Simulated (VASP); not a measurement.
# Pr3Hf (Pm-3m) in VASP: a series of runs

The runs below take Pr3Hf through single point, with PBE.

All numbers are computed with VASP 6.6.1; they aren't measurements. Logs are shortened: lines on timing, memory, paths and dates and some standing lists are left out, and cuts for length are marked.

### 1 The cell of the first run

The structure is cubic, space group Pm-3m (No. 221). Conventional cell: a = 5.030 Å, b = 5.030 Å, c = 5.030 Å, α = 90.00°, β = 90.00°, γ = 90.00°. Within 4.7 Å of Hf (site symmetry m-3m) lie 12 Pr at 3.56 Å. Within 4.7 Å of Pr (site symmetry 4/mmm) lie 4 Hf at 3.56 Å and 8 Pr at 3.56 Å.

### 2 Single point, PBE, collinear spin, ferromagnetic start

File INCAR:

```
PREC = Accurate
ENCUT = 600
EDIFF = 1E-6
ISMEAR = -1
SIGMA = 0.05
LREAL = F
LASPH = T
NELM = 200
ALGO = Normal
ISIF = 2
LWAVE = F
LCHARG = F
ISPIN = 2
MAGMOM = 0 2 2 2
LORBIT = 11
LMAXMIX = 6
GGA = PE
NBANDS = 36
GGA_COMPAT = F
```

File KPOINTS:

```
Automatic mesh
0
Gamma
  4 4 4
```

File POSCAR:

```
Pr3Hf
1.0
    5.0295160000      0.0000000000      0.0000000000
    0.0000000000      5.0295160000      0.0000000000
    0.0000000000      0.0000000000      5.0295160000
Hf Pr
1 3
Direct
    0.0000000000      0.0000000000      0.0000000000
    0.5000000000      0.5000000000      0.0000000000
    0.0000000000      0.5000000000      0.5000000000
    0.5000000000      0.0000000000      0.5000000000
```

Potentials or basis: VASP PAW PBE potentials, release 64 (Hf_pv, Pr).

Command:

```sh
$ cat potpaw_PBE.64/Hf_pv/POTCAR potpaw_PBE.64/Pr/POTCAR > POTCAR
$ mpirun -np 1 vasp_std > vasp.out
```

OUTCAR:

```text
PREC = Accurate
   ENCUT = 600
   EDIFF = 1E-6
   ISMEAR = -1
   LREAL = F
   LASPH = T
   NELM = 200
   ISIF = 2
   ISPIN = 2
   LORBIT = 11
   GGA = PE

 ion  position               nearest neighbor table
   1  0.000  0.000  0.000-   2 3.56   3 3.56   4 3.56   3 3.56   4 3.56   2 3.56   3 3.56   3 3.56
                             2 3.56   4 3.56   4 3.56   2 3.56
   2  0.500  0.500  0.000-   1 3.56   3 3.56   4 3.56   3 3.56   4 3.56   1 3.56   4 3.56   4 3.56
                             1 3.56   3 3.56   3 3.56   1 3.56
   3  0.000  0.500  0.500-   1 3.56   2 3.56   4 3.56   1 3.56   2 3.56   1 3.56   4 3.56   1 3.56
                             2 3.56   4 3.56   2 3.56   4 3.56
   4  0.500  0.000  0.500-   1 3.56   2 3.56   3 3.56   1 3.56   2 3.56   2 3.56   3 3.56   2 3.56
                             1 3.56   3 3.56   1 3.56   3 3.56

  LATTYP: Found a simple cubic cell.
 ALAT       =     5.0295160000

  Lattice vectors:

 A1 = (   5.0295160000,   0.0000000000,   0.0000000000)
 A2 = (   0.0000000000,   5.0295160000,   0.0000000000)
 A3 = (   0.0000000000,   0.0000000000,   5.0295160000)

Analysis of symmetry for initial positions (statically):
=====================================================================
 Subroutine PRICEL returns:
 Original cell was already a primitive cell.

 Routine SETGRP: Setting up the symmetry group for a
 simple cubic supercell.

 Subroutine GETGRP returns: Found 48 space group operations
 (whereof 48 operations were pure point group operations)
 out of a pool of 48 trial point group operations.

The static configuration has the point symmetry O_h .

Analysis of symmetry for dynamics (positions and initial velocities):
=====================================================================
 Subroutine PRICEL returns:
 Original cell was already a primitive cell.

 Routine SETGRP: Setting up the symmetry group for a
 simple cubic supercell.

 Subroutine GETGRP returns: Found 48 space group operations
 (whereof 48 operations were pure point group operations)
 out of a pool of 48 trial point group operations.

The dynamic configuration has the point symmetry O_h .

Analysis of structural, dynamic, and magnetic symmetry:
=====================================================================
 Subroutine PRICEL returns:
 Original cell was already a primitive cell.

 Routine SETGRP: Setting up the symmetry group for a
 simple cubic supercell.

 Subroutine GETGRP returns: Found 48 space group operations
 (whereof 48 operations were pure point group operations)
 out of a pool of 48 trial point group operations.

The overall configuration has the point symmetry O_h .

 Subroutine INISYM returns: Found 48 space group operations
 (whereof 48 operations are pure point group operations),
 and found     1 'primitive' translations

----------------------------------------------------------------------------------------

                                     Primitive cell

  volume of cell :     127.2268

  direct lattice vectors                    reciprocal lattice vectors
     5.029516000  0.000000000  0.000000000     0.198826289  0.000000000  0.000000000
     0.000000000  5.029516000  0.000000000     0.000000000  0.198826289  0.000000000
     0.000000000  0.000000000  5.029516000     0.000000000  0.000000000  0.198826289

  length of vectors
     5.029516000  5.029516000  5.029516000     0.198826289  0.198826289  0.198826289

  position of ions in fractional coordinates (direct lattice)
     0.000000000  0.000000000  0.000000000
     0.500000000  0.500000000  0.000000000
     0.000000000  0.500000000  0.500000000
     0.500000000  0.000000000  0.500000000

  ion indices of the primitive-cell ions
   primitive index   ion index
                 1           1
                 2           2
                 3           3
                 4           4

----------------------------------------------------------------------------------------

 KPOINTS: Automatic mesh

Automatic generation of k-mesh.
 Grid dimensions read from file:
 generate k-points for:    4    4    4

 Generating k-lattice:

  Cartesian coordinates                     Fractional coordinates (reciprocal lattice)
     0.049706572  0.000000000  0.000000000     0.250000000  0.000000000  0.000000000
     0.000000000  0.049706572  0.000000000     0.000000000  0.250000000  0.000000000
     0.000000000  0.000000000  0.049706572     0.000000000  0.000000000  0.250000000

  Length of vectors
     0.049706572  0.049706572  0.049706572

  Shift w.r.t. Gamma in fractional coordinates (k-lattice)
     0.000000000  0.000000000  0.000000000

 Subroutine IBZKPT returns following result:
 ===========================================

 Found     10 irreducible k-points:

 Following reciprocal coordinates:
            Coordinates               Weight
  0.000000  0.000000  0.000000      1.000000
  0.250000  0.000000  0.000000      6.000000
  0.500000  0.000000  0.000000      3.000000
  0.250000  0.250000  0.000000     12.000000
  0.500000  0.250000  0.000000     12.000000
  0.500000  0.500000  0.000000      3.000000
  0.250000  0.250000  0.250000      8.000000
  0.500000  0.250000  0.250000     12.000000
  0.500000  0.500000  0.250000      6.000000
  0.500000  0.500000  0.500000      1.000000
   k-points           NKPTS =     10   k-points in BZ     NKDIM =     10   number of bands    NBANDS=     36
   number of dos      NEDOS =    301   number of ions     NIONS =      4
   total plane-waves  NPLWV =  64000
   dimension x,y,z NGX =    40 NGY =   40 NGZ =   40
   dimension x,y,z NGXF=    80 NGYF=   80 NGZF=   80
   ions per type =               1   3
   NGX,Y,Z   is equivalent  to a cutoff of  13.22, 13.22, 13.22 a.u.
   NGXF,Y,Z  is equivalent  to a cutoff of  26.44, 26.44, 26.44 a.u.
 SYSTEM =  unknown system
   PREC   = accura    normal or accurate (medium, high low for compatibility)
   ISTART =      0    job   : 0-new  1-cont  2-samecut
   ICHARG =      2    charge: 1-file 2-atom 10-const
   ISPIN  =      2    spin polarized calculation?
   LNONCOLLINEAR =      F non collinear calculations
   LSORBIT =      F    spin-orbit coupling
   LASPH  =      T    aspherical Exc in radial PAW
   ENCUT  =  600.0 eV  44.10 Ry    6.64 a.u.  10.05 10.05 10.05*2*pi/ulx,y,z
   NELM   =    200;   NELMIN=  2; NELMDL= -5     # of ELM steps
   EDIFF  = 0.1E-05   stopping-criterion for ELM
   LREAL  =      F    real-space projection
   EDIFFG = 0.1E-04   stopping-criterion for IOM
   NSW    =      0    number of steps for IOM
   IBRION =     -1    ionic relax: 0-MD 1-quasi-New 2-CG
   NFREE  =      0    steps in history (QN), initial steepest desc. (CG)
   ISIF   =      2    stress and relaxation
   ISYM   =      2    0-nonsym 1-usesym 2-fastsym
   POTIM  = 0.5000    time-step for ionic-motion
   TEBEG  =    0.0;   TEEND  =   0.0 temperature during run
   PSTRESS=    0.0 pullay stress
   NELECT =      49.0000    total number of electrons
   NUPDOWN=      -1.0000    fix difference up-down
   EMIN   =  10.00;   EMAX   =-10.00  energy-range for DOS
   EFERMI =   0.00;   METHOD = LEGACY
   ISMEAR =    -1;   SIGMA  =   0.05  broadening in eV -4-tet -1-fermi 0-gaus
   EFERMI_NEDOS =   21; number of points for ismear=-14 and -15
   IALGO  =     38    algorithm
   IMIX   =      4    mixing-type and parameters
     AMIX     =   0.40;   BMIX     =  1.00
     AMIX_MAG =   1.60;   BMIX_MAG =  1.00
  volume/ion in A,a.u.               =      31.81       214.64
  Fermi-wavevector in a.u.,A,eV,Ry     =   1.191098  2.250848 19.302767  1.418713
  Thomas-Fermi vector in A             =   2.327167
   LORBIT       =     11    0 simple, 1 ext, 2 COOP (PROOUT), +10 PAW based schemes
   GGA     = PE    functional components
   LHFCALC =     F    Hartree Fock is set to
   AEXX    =    0.0000 exact exchange contribution
   IVDW    =     0    specifies the selected vdW correction
   LEPSILON=     F    determine dielectric tensor
   LRPA    =     F    only Hartree local field effects (RPA)
 spin polarized calculation
  energy-cutoff  :      600.00
  volume of cell :      127.23
 maximum number of plane-waves:      4272
   NGX = 21   NGY = 21   NGZ = 21

 number of electron      49.0000016 magnetization       7.0732926

 Free energy of the ion-electron system (eV)
  ---------------------------------------------------
  ext. energy  EPLUGINS =         0.00000000
  ---------------------------------------------------
  free energy    TOTEN  =       -25.85123785 eV

  energy without entropy =      -25.68652384  energy(sigma->0) =      -25.76888084

 E-fermi :   5.6819     XC(G=0): -10.1746

 val. band max:        5.6767387354   @ k =   0.5000   0.2500   0.2500
 cond. band min:       5.6828795890   @ k =   0.5000   0.5000   0.2500
 fundamental gap:      0.0061408535
 Fermi energy:         5.6819030647

 spin component 1

 k-point     1 :       0.0000    0.0000    0.0000
  band No.  band energies     occupation
      1     -30.2429      1.00000
      2     -30.0189      1.00000
      3     -30.0189      1.00000
      4     -25.4615      1.00000
      5     -25.4615      1.00000
      6     -25.4615      1.00000
[... 379 lines left out ...]
     35       6.2834      0.00001
     36       6.2836      0.00001
 Fermi energy:         5.6819030647

 spin component 2

 k-point     1 :       0.0000    0.0000    0.0000
  band No.  band energies     occupation
      1     -29.2402      1.00000
      2     -29.0026      1.00000
      3     -29.0026      1.00000
      4     -25.5166      1.00000
      5     -25.5166      1.00000
      6     -25.5166      1.00000
[... 379 lines left out ...]
     35       7.3100      0.00000
     36       7.3157      0.00000

------------------------ aborting loop because EDIFF is reached ----------------------------------------

  FORCE on cell =-STRESS in cart. coord.  units (eV):
  Direction    XX          YY          ZZ          XY          YZ          ZX
  --------------------------------------------------------------------------------------
  -------------------------------------------------------------------------------------
  Total       -2.3309111     -2.3309111     -2.3309111      0.0000000      0.0000000     -0.0000000
  in kB      -29.3533530    -29.3533530    -29.3533530      0.0000000      0.0000000     -0.0000000
  external PRESSURE =     -29.3533530 kB  Pullay stress =       0.0000000 kB

 VOLUME and BASIS-vectors are now :
 -----------------------------------------------------------------------------
  energy-cutoff  :      600.00
  volume of cell :      127.23
      direct lattice vectors                 reciprocal lattice vectors
     5.029516000  0.000000000  0.000000000     0.198826289  0.000000000  0.000000000
     0.000000000  5.029516000  0.000000000     0.000000000  0.198826289  0.000000000
     0.000000000  0.000000000  5.029516000     0.000000000  0.000000000  0.198826289

 POSITION                                       TOTAL-FORCE (eV/Angst)
 -----------------------------------------------------------------------------------
      0.00000      0.00000      0.00000         0.000000      0.000000      0.000000
      2.51476      2.51476      0.00000         0.000000      0.000000      0.000000
      0.00000      2.51476      2.51476         0.000000      0.000000      0.000000
      2.51476      0.00000      2.51476         0.000000      0.000000      0.000000
 -----------------------------------------------------------------------------------
    total drift:                                0.000000     -0.000000     -0.000000

  FREE ENERGIE OF THE ION-ELECTRON SYSTEM (eV)
  ---------------------------------------------------
  free  energy   TOTEN  =       -25.8512378494 eV

  energy  without entropy=      -25.6865238382  energy(sigma->0) =      -25.76888084

 total charge

# of ion       s       p       d       f       tot
--------------------------------------------------
    1        0.413   6.202   1.387   0.000   8.001
    2        1.996   5.278   0.606   2.130  10.009
    3        1.996   5.278   0.606   2.130  10.009
    4        1.996   5.278   0.606   2.130  10.009
--------------------------------------------------
tot          6.399  22.036   3.206   6.389  38.030

 magnetization (x)

# of ion       s       p       d       f       tot
--------------------------------------------------
    1       -0.006   0.011  -0.088   0.000  -0.083
    2       -0.010  -0.028   0.061   2.035   2.058
    3       -0.010  -0.028   0.061   2.035   2.058
    4       -0.010  -0.028   0.061   2.035   2.058
--------------------------------------------------
tot         -0.036  -0.073   0.095   6.104   6.091
```

Wall time 8.4 min (1 thread of Intel Xeon (Emerald Rapids), shared host); peak memory 0.36 GiB.

What came out:

* Free energy: -25.8512 eV
* Pressure: -2.9 GPa
* Net moment: 7.07 μB per cell
* Site moments: Hf -0.08; Pr +2.06 μB
* Valence electrons inside the program's atomic spheres: Hf 8.00; Pr 10.01

Levels at points of the mesh, in eV from the Fermi level:
Spin up:
```
           k point  band 25  band 26  band 27  band 28  band 29  band 30  band 31  band 32  band 33  band 34
(0.00, 0.00, 0.00)    -0.24    -0.24    -0.04    -0.04    -0.04     0.02     0.02     0.31     0.31     0.31
(0.50, 0.00, 0.00)    -0.23    -0.23     0.02     0.04     0.09     0.09     0.13     0.34     0.34     0.47
(0.50, 0.50, 0.00)    -0.44    -0.18    -0.05    -0.05    -0.01     0.31     0.35     0.35     0.39     0.43
(0.50, 0.50, 0.50)    -0.15     0.01     0.01     0.01     0.07     0.38     0.38     0.38     0.51     0.51
```
Spin down:
| k point | band 17 | band 18 | band 19 | band 20 | band 21 | band 22 | band 23 | band 24 | band 25 | band 26 |
| --- | --- | --- | --- | --- | --- | --- | --- | --- | --- | --- |
| (0.00, 0.00, 0.00) | -2.06 | -1.84 | -1.84 | -1.17 | -1.17 | -1.17 | 1.24 | 1.24 | 1.24 | 1.40 |
| (0.50, 0.00, 0.00) | -1.81 | -0.73 | -0.68 | -0.45 | 0.12 | 0.40 | 0.40 | 0.46 | 0.46 | 0.53 |
| (0.50, 0.50, 0.00) | -0.56 | -0.56 | -0.35 | -0.18 | 0.13 | 0.38 | 0.38 | 0.48 | 0.60 | 0.60 |
| (0.50, 0.50, 0.50) | -1.49 | -1.49 | -1.49 | 1.02 | 1.02 | 1.04 | 1.26 | 1.26 | 1.26 | 1.36 |

Caveat: the magnetic or orbital state may not be the lowest; spin-orbit coupling is left out, which moves the levels of the heavy elements; semilocal functionals describe open f shells poorly, which spoils levels, moments and volumes. The state reached can hang on the start; a lower one may exist.

### 3 Single point, PBE, collinear spin, ferromagnetic start

File INCAR:

```
SYSTEM = Pr3Hf
ALGO     = Normal         ! electronic algorithm
EDIFF    = 1E-6           ! SCF threshold, eV
ENCUT    = 600            ! plane-wave cutoff, eV
GGA      = PE             ! functional
GGA_COMPAT= .False.      
ISIF     = 2              ! what is computed and relaxed
ISMEAR   = -1             ! smearing method
ISPIN    = 2              ! spin polarisation
LASPH    = .True.         ! aspherical terms in the spheres
LCHARG   = .False.        ! write CHGCAR
LMAXMIX  = 6              ! l up to which the mixer works
LORBIT   = 11             ! projections on sites
LREAL    = .False.        ! projectors in reciprocal space
LWAVE    = .False.        ! write WAVECAR
MAGMOM   = 0 2 2 2        ! initial moments
NBANDS   = 36             ! bands
NELM     = 200            ! most SCF steps
PREC     = Accurate       ! precision mode
SIGMA    = 0.05           ! smearing width, eV
```

File KPOINTS:

```
k-points
0
Gamma
  5 5 5
  0 0 0
```

POSCAR is that of step 2.

Potentials or basis: VASP PAW PBE potentials, release 64 (Hf_pv, Pr).

Command:

```sh
$ cat potpaw_PBE.64/Hf_pv/POTCAR potpaw_PBE.64/Pr/POTCAR > POTCAR
$ mpirun -np 1 vasp_std > vasp.out
```

It took 10 min on 1 thread of Intel Xeon 8481C, shared host; peak memory 0.36 GiB.

It converged, with:

```yaml
Free_energy: -25.8537 eV
Pressure: -2.9 GPa
Net_moment: 7.24 μB per cell
Site_moments: Hf -0.07; Pr +2.07 μB
Valence_electrons_inside_the_program's_atomic_spheres: Hf 8.00; Pr 10.01
```

Levels at points of the mesh, in eV from the Fermi level:
Spin up:
```
           k point  band 26  band 27  band 28  band 29  band 30  band 31  band 32  band 33
(0.00, 0.00, 0.00)    -0.25    -0.05    -0.05    -0.05     0.02     0.02     0.30     0.30
```
Spin down:
```csv
k point,band 20,band 21,band 22,band 23,band 24,band 25
"(0.00, 0.00, 0.00)",-1.19,-1.19,-1.19,1.24,1.24,1.24
```

Caveat: the magnetic or orbital state may not be the lowest; spin-orbit coupling is left out, which moves the levels of the heavy elements; semilocal functionals describe open f shells poorly, which spoils levels, moments and volumes. The state reached can hang on the start; a lower one may exist.
